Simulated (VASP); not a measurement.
# InAs in VASP: further runs

InAs is run at these levels: r2SCAN, PBE; tasks: single point.

Program: VASP 6.6.1. These are calculated values, not measurements. Logs are shortened: lines on timing, memory, paths and dates and some standing lists are left out, and cuts for length are marked.

## 1. The cell of the first run

It takes space group F-43m (No. 216, cubic). Conventional cell: a = 5.818 Å, b = 5.818 Å, c = 5.818 Å, α = 90.00°, β = 90.00°, γ = 90.00°. Within 3.3 Å of In (site symmetry -43m) lie 4 As at 2.52 Å. Within 3.3 Å of As (site symmetry -43m) lie 4 In at 2.52 Å.

## 2. Single point, r2SCAN (strain -4.8%)

File POSCAR:

```
InAs
1.0
    0.0000000000      2.9088865003      2.9088865003
    2.9088865003      0.0000000000      2.9088865003
    2.9088865003      2.9088865003      0.0000000000
In As
1 1
Direct
    0.0000000000      0.0000000000      0.0000000000
    0.2500000000      0.2500000000      0.2500000000
```

File INCAR.step1:

```
SYSTEM = InAs
PREC     = Accurate       ! precision mode
ENCUT    = 550            ! plane-wave cutoff, eV
ISMEAR   = 0              ! smearing method
SIGMA    = 0.01           ! smearing width, eV
LREAL    = .False.        ! projectors in reciprocal space
LASPH    = .True.         ! aspherical terms in the spheres
NELM     = 120            ! most SCF steps
NBANDS   = 16             ! bands
GGA      = PE             ! functional
ALGO     = Normal         ! electronic algorithm
EDIFF    = 1E-5           ! SCF threshold, eV
LWAVE    = .True.         ! write WAVECAR
LCHARG   = .False.        ! write CHGCAR
GGA_COMPAT= .False.
```

File INCAR.step2:

```
SYSTEM = InAs
PREC     = Accurate       ! precision mode
ENCUT    = 550            ! plane-wave cutoff, eV
EDIFF    = 1E-6           ! SCF threshold, eV
ISMEAR   = 0              ! smearing method
SIGMA    = 0.01           ! smearing width, eV
LREAL    = .False.        ! projectors in reciprocal space
LASPH    = .True.         ! aspherical terms in the spheres
NELM     = 120            ! most SCF steps
ALGO     = Normal         ! electronic algorithm
ISIF     = 2              ! what is computed and relaxed
LWAVE    = .False.        ! write WAVECAR
LCHARG   = .False.        ! write CHGCAR
METAGGA  = R2SCAN         ! meta-GGA
LMIXTAU  = .True.       
NBANDS   = 16             ! bands
ISTART   = 1            
GGA_COMPAT= .False.
```

File KPOINTS:

```
regular mesh
0
Gamma
  8 8 8
  0 0 0
```

Potentials or basis: VASP PAW PBE potentials, release 64 (In_d, As).

Started as:

```
$ cat potpaw_PBE.64/In_d/POTCAR potpaw_PBE.64/As/POTCAR > POTCAR
$ cp INCAR.step1 INCAR
$ mpirun -np 1 vasp_std > vasp.out
$ cp INCAR.step2 INCAR
$ mpirun -np 1 vasp_std > vasp.out
```

OUTCAR:

```text
SYSTEM = InAs
   PREC = Accurate
   ENCUT = 550
   EDIFF = 1E-6
   ISMEAR = 0
   LREAL = .False.
   LASPH = .True.
   NELM = 120
   ISIF = 2
   METAGGA = R2SCAN
   ISTART = 1

 ion  position               nearest neighbor table
   1  0.000  0.000  0.000-   2 2.52   2 2.52   2 2.52   2 2.52
   2  0.250  0.250  0.250-   1 2.52   1 2.52   1 2.52   1 2.52

  LATTYP: Found a face centered cubic cell.
 ALAT       =     5.8177730006

  Lattice vectors:

 A1 = (   0.0000000000,   2.9088865003,   2.9088865003)
 A2 = (   2.9088865003,   0.0000000000,   2.9088865003)
 A3 = (   2.9088865003,   2.9088865003,   0.0000000000)

Analysis of symmetry for initial positions (statically):
=====================================================================
 Subroutine PRICEL returns:
 Original cell was already a primitive cell.

 Routine SETGRP: Setting up the symmetry group for a
 face centered cubic supercell.

 Subroutine GETGRP returns: Found 24 space group operations
 (whereof 24 operations were pure point group operations)
 out of a pool of 48 trial point group operations.

The static configuration has the point symmetry T_d .

Analysis of symmetry for dynamics (positions and initial velocities):
=====================================================================
 Subroutine PRICEL returns:
 Original cell was already a primitive cell.

 Routine SETGRP: Setting up the symmetry group for a
 face centered cubic supercell.

 Subroutine GETGRP returns: Found 24 space group operations
 (whereof 24 operations were pure point group operations)
 out of a pool of 48 trial point group operations.

The dynamic configuration has the point symmetry T_d .

 Subroutine INISYM returns: Found 24 space group operations
 (whereof 24 operations are pure point group operations),
 and found     1 'primitive' translations

----------------------------------------------------------------------------------------

                                     Primitive cell

  volume of cell :      49.2278

  direct lattice vectors                    reciprocal lattice vectors
     0.000000000  2.908886500  2.908886500    -0.171887078  0.171887078  0.171887078
     2.908886500  0.000000000  2.908886500     0.171887078 -0.171887078  0.171887078
     2.908886500  2.908886500  0.000000000     0.171887078  0.171887078 -0.171887078

  length of vectors
     4.113786740  4.113786740  4.113786740     0.297717152  0.297717152  0.297717152
[... 80 lines left out ...]
   NELM   =    120;   NELMIN=  2; NELMDL=  0     # of ELM steps
   EDIFF  = 0.1E-05   stopping-criterion for ELM
   LREAL  =      F    real-space projection
   EDIFFG = 0.1E-04   stopping-criterion for IOM
   NSW    =      0    number of steps for IOM
   IBRION =     -1    ionic relax: 0-MD 1-quasi-New 2-CG
   NFREE  =      0    steps in history (QN), initial steepest desc. (CG)
   ISIF   =      2    stress and relaxation
   ISYM   =      2    0-nonsym 1-usesym 2-fastsym
   POTIM  = 0.5000    time-step for ionic-motion
   TEBEG  =    0.0;   TEEND  =   0.0 temperature during run
   PSTRESS=    0.0 pullay stress
   NELECT =      18.0000    total number of electrons
   NUPDOWN=      -1.0000    fix difference up-down
   EMIN   =  10.00;   EMAX   =-10.00  energy-range for DOS
   EFERMI =   0.00;   METHOD = LEGACY
   ISMEAR =     0;   SIGMA  =   0.01  broadening in eV -4-tet -1-fermi 0-gaus
   EFERMI_NEDOS =   21; number of points for ismear=-14 and -15
   IALGO  =     38    algorithm
   IMIX   =      4    mixing-type and parameters
     AMIX     =   0.40;   BMIX     =  1.00
     AMIX_MAG =   1.60;   BMIX_MAG =  1.00
  volume/ion in A,a.u.               =      24.61       166.10
  Fermi-wavevector in a.u.,A,eV,Ry     =   1.170655  2.212217 18.645872  1.370433
  Thomas-Fermi vector in A             =   2.307110
   LORBIT       =      0    0 simple, 1 ext, 2 COOP (PROOUT), +10 PAW based schemes
   METAGGA = R2SCAN    functional components
   LHFCALC =     F    Hartree Fock is set to
   AEXX    =    0.0000 exact exchange contribution
   IVDW    =     0    specifies the selected vdW correction
   LEPSILON=     F    determine dielectric tensor
   LRPA    =     F    only Hartree local field effects (RPA)
 non-spin polarized calculation
 Gauss-broadening in eV      SIGMA  =   0.01
  energy-cutoff  :      550.00
  volume of cell :       49.23
 maximum number of plane-waves:      1459
   NGX = 15   NGY = 15   NGZ = 15

 number of electron      17.9999997 magnetization

 Free energy of the ion-electron system (eV)
  ---------------------------------------------------
  ext. energy  EPLUGINS =         0.00000000
  ---------------------------------------------------
  free energy    TOTEN  =       -37.80616137 eV

  energy without entropy =      -37.80616137  energy(sigma->0) =      -37.80616137

 E-fermi :   5.5904     XC(G=0): -10.2067

 val. band max:        5.5432692012   @ k =   0.0000   0.0000   0.0000
 cond. band min:       6.4366759037   @ k =   0.0000   0.0000   0.0000
 fundamental gap:      0.8934067025
 Fermi energy:         5.5903837633

 k-point     1 :       0.0000    0.0000    0.0000
  band No.  band energies     occupation
      1      -9.5945      2.00000
      2      -9.5945      2.00000
      3      -9.5945      2.00000
      4      -9.3845      2.00000
      5      -9.3845      2.00000
      6      -7.6069      2.00000
[... 433 lines left out ...]
      3      -9.5074      2.00000
      4      -9.3944      2.00000
      5      -9.3735      2.00000
      6      -5.2983      2.00000
[... 8 lines left out ...]
     15      16.8751      0.00000
     16      17.9166      0.00000

 [... further k-points ...]

------------------------ aborting loop because EDIFF is reached ----------------------------------------

  FORCE on cell =-STRESS in cart. coord.  units (eV):
  Direction    XX          YY          ZZ          XY          YZ          ZX
  --------------------------------------------------------------------------------------
  -------------------------------------------------------------------------------------
  Total        3.6526660      3.6526660      3.6526660     -0.0000000     -0.0000000      0.0000000
  in kB      118.8803890    118.8803890    118.8803890     -0.0000000     -0.0000000      0.0000000
  external PRESSURE =     118.8803890 kB  Pullay stress =       0.0000000 kB

 VOLUME and BASIS-vectors are now :
 -----------------------------------------------------------------------------
  energy-cutoff  :      550.00
  volume of cell :       49.23
      direct lattice vectors                 reciprocal lattice vectors
     0.000000000  2.908886500  2.908886500    -0.171887078  0.171887078  0.171887078
     2.908886500  0.000000000  2.908886500     0.171887078 -0.171887078  0.171887078
     2.908886500  2.908886500  0.000000000     0.171887078  0.171887078 -0.171887078

 POSITION                                       TOTAL-FORCE (eV/Angst)
 -----------------------------------------------------------------------------------
      0.00000      0.00000      0.00000         0.000000      0.000000      0.000000
      1.45444      1.45444      1.45444        -0.000000     -0.000000     -0.000000
 -----------------------------------------------------------------------------------
    total drift:                                0.000000      0.000000      0.000000

  FREE ENERGIE OF THE ION-ELECTRON SYSTEM (eV)
  ---------------------------------------------------
  free  energy   TOTEN  =       -37.8061613730 eV

  energy  without entropy=      -37.8061613730  energy(sigma->0) =      -37.80616137
```

OUTCAR.step1:

```text
SYSTEM = InAs
   PREC = Accurate
   ENCUT = 550
   ISMEAR = 0
   LREAL = .False.
   LASPH = .True.
[... 677 lines left out ...]
      0.00000      0.00000      0.00000         0.000000      0.000000      0.000000
      1.45444      1.45444      1.45444        -0.000000     -0.000000     -0.000000
 -----------------------------------------------------------------------------------
    total drift:                                0.000000      0.000000      0.000000

  FREE ENERGIE OF THE ION-ELECTRON SYSTEM (eV)
  ---------------------------------------------------
  free  energy   TOTEN  =        -7.3482309145 eV

  energy  without entropy=       -7.3482309145  energy(sigma->0) =       -7.34823091
```

Wall time 1.9 min (1 thread of Intel Xeon 8259CL, shared host); peak memory 0.19 GiB.

What came out:

```
Free energy            : -37.8062 eV
Pressure               : 11.9 GPa
Band gap on the k mesh : 0.89 eV
```

Caveat: the cell differs from its parent crystal (strain -4.8%); the cell stands under pressure; the PAW data sets were made with another functional, which shifts forces and pressure a little; spin-orbit coupling is left out, which moves the levels of the heavy elements.

## 3. Single point, PBE (uniaxial z strain -1.6%)

File INCAR:

```
ALGO     = Normal         # electronic algorithm
EDIFF    = 1E-6           # SCF threshold, eV
ENCUT    = 500            # plane-wave cutoff, eV
GGA      = PE             # functional
GGA_COMPAT= False        
ISIF     = 2              # what is computed and relaxed
ISMEAR   = -1             # smearing method
LASPH    = True           # aspherical terms in the spheres
LCHARG   = False          # write CHGCAR
LREAL    = False          # projectors in reciprocal space
LWAVE    = False          # write WAVECAR
NBANDS   = 16             # bands
NELM     = 120            # most SCF steps
PREC     = Accurate       # precision mode
SIGMA    = 0.02           # smearing width, eV
```

File KPOINTS:

```
k-points
0
Gamma
  8 8 8
```

File POSCAR:

```
InAs
1.0
    0.0000000000      3.0545904655      3.0069388543
    3.0545904655      0.0000000000      3.0069388543
    3.0545904655      3.0545904655      0.0000000000
In As
1 1
Direct
    0.0000000000      0.0000000000      0.0000000000
    0.2500000000      0.2500000000      0.2500000000
```

Potentials or basis: VASP PAW PBE potentials, release 64 (In_d, As).

Started as:

```
$ cat potpaw_PBE.64/In_d/POTCAR potpaw_PBE.64/As/POTCAR > POTCAR
$ mpirun -np 1 vasp_std > vasp.out
```

Run time: 54 s. Hardware: 1 thread of Intel Xeon 8259CL, shared host; peak memory 0.2 GiB.

Results (log left out):

```
Free energy            : -7.6868 eV
Pressure               : 3.0 GPa
Band gap on the k mesh : 0.07 eV
```

Stress tensor (GPa, compression positive):
```
2.86 0.00 0.00
0.00 2.86 0.00
0.00 0.00 3.32
```

Levels at points of the mesh, in eV from the valence-band top:
| k point | band 7 | band 8 | band 9 | band 10 | band 11 | band 12 |
| --- | --- | --- | --- | --- | --- | --- |
| (0.00, 0.00, 0.00) | -0.25 | 0.00 | 0.00 | 0.07 | 3.91 | 3.94 |
| (0.50, 0.00, 0.00) | -5.66 | -0.99 | -0.89 | 0.95 | 4.64 | 4.75 |
| (0.50, 0.50, 0.00) | -5.69 | -2.30 | -2.30 | 1.55 | 1.99 | 9.19 |
| (0.50, 0.00, 0.50) | -5.78 | -2.22 | -2.21 | 1.62 | 2.13 | 9.06 |

Caveat: the cell differs from its parent crystal (uniaxial z strain -1.6%); the cell stands under pressure; semilocal functionals underestimate gaps, and a narrow one can read as zero; spin-orbit coupling is left out, which moves the levels of the heavy elements.

## 4. Single point, r2SCAN (uniaxial z strain -1.6%)

POSCAR is that of step 3.

File INCAR.step1:

```
ALGO = Normal
EDIFF = 1E-5
ENCUT = 550
GGA = PE
GGA_COMPAT = False
ISMEAR = -1
LASPH = True
LCHARG = False
LREAL = False
LWAVE = True
NBANDS = 16
NELM = 120
PREC = Accurate
SIGMA = 0.02
```

File INCAR.step2:

```
ALGO = Normal
EDIFF = 1E-6
ENCUT = 550
GGA_COMPAT = False
ISIF = 2
ISMEAR = -1
ISTART = 1
LASPH = True
LCHARG = False
LMIXTAU = True
LREAL = False
LWAVE = False
METAGGA = R2SCAN
NBANDS = 16
NELM = 120
PREC = Accurate
SIGMA = 0.02
```

KPOINTS is that of step 3.

Started as:

```
$ cat potpaw_PBE.64/In_d/POTCAR potpaw_PBE.64/As/POTCAR > POTCAR
$ cp INCAR.step1 INCAR
$ mpirun -np 1 vasp_std > vasp.out
$ cp INCAR.step2 INCAR
$ mpirun -np 1 vasp_std > vasp.out
```

Wall time 6.6 min (1 thread of Intel Xeon 8259CL, shared host); peak memory 0.25 GiB.

Results (log left out):

- Free energy: -38.0555 eV
- Pressure: 0.9 GPa
- Band gap on the k mesh: 0.11 eV

Stress tensor (GPa, compression positive):
```
0.72 0.00 0.00
0.00 0.72 0.00
0.00 0.00 1.29
```

Levels at points of the mesh, in eV from the valence-band top:
```
           k point  band 6  band 7  band 8  band 9  band 10  band 11  band 12  band 13
(0.00, 0.00, 0.00)  -12.25   -0.08   -0.08    0.00     0.11     4.19     4.23     4.23
(0.50, 0.00, 0.00)  -10.75   -5.85   -1.10   -0.99     1.23     4.94     5.04     7.22
(0.50, 0.50, 0.00)  -10.17   -5.86   -2.45   -2.45     1.75     2.20     9.78     9.79
(0.50, 0.00, 0.50)  -10.22   -5.95   -2.37   -2.36     1.83     2.35     9.63     9.71
```

Caveat: the cell differs from its parent crystal (uniaxial z strain -1.6%); semilocal functionals underestimate gaps, and a narrow one can read as zero; the PAW data sets were made with another functional, which shifts forces and pressure a little; spin-orbit coupling is left out, which moves the levels of the heavy elements.

## 5. Summary

| level | cell | cutoff (eV) | smearing | gap on the mesh (eV) | pressure (GPa) |
| --- | --- | --- | --- | --- | --- |
| r2SCAN | a = 4.114 Å, angles 60.0°, 2 atoms | 550 | gaussian 0.01 eV | 0.89 | 11.9 |
| PBE | a = 4.286, b = 4.286, c = 4.320 Å, angles 59.7, 59.7, 60.5°, 2 atoms | 500 | fermi-dirac 0.02 eV | 0.07 | 3.0 |
| r2SCAN | a = 4.286, b = 4.286, c = 4.320 Å, angles 59.7, 59.7, 60.5°, 2 atoms | 550 | fermi-dirac 0.02 eV | 0.11 | 0.9 |

Alike in all rows: task single point; potentials or basis VASP PAW PBE potentials, release 64 (In_d, As); no spin polarisation; k mesh 8 × 8 × 8.

Caveats: spin-orbit coupling is left out, which moves the levels of the heavy elements; the cell stands under pressure (at least some runs); the PAW data sets were made with another functional, which shifts forces and pressure a little (at least some runs); semilocal functionals underestimate gaps, and a narrow one can read as zero (at least some runs).

Absolute energies hang on the potentials; compare differences alone.
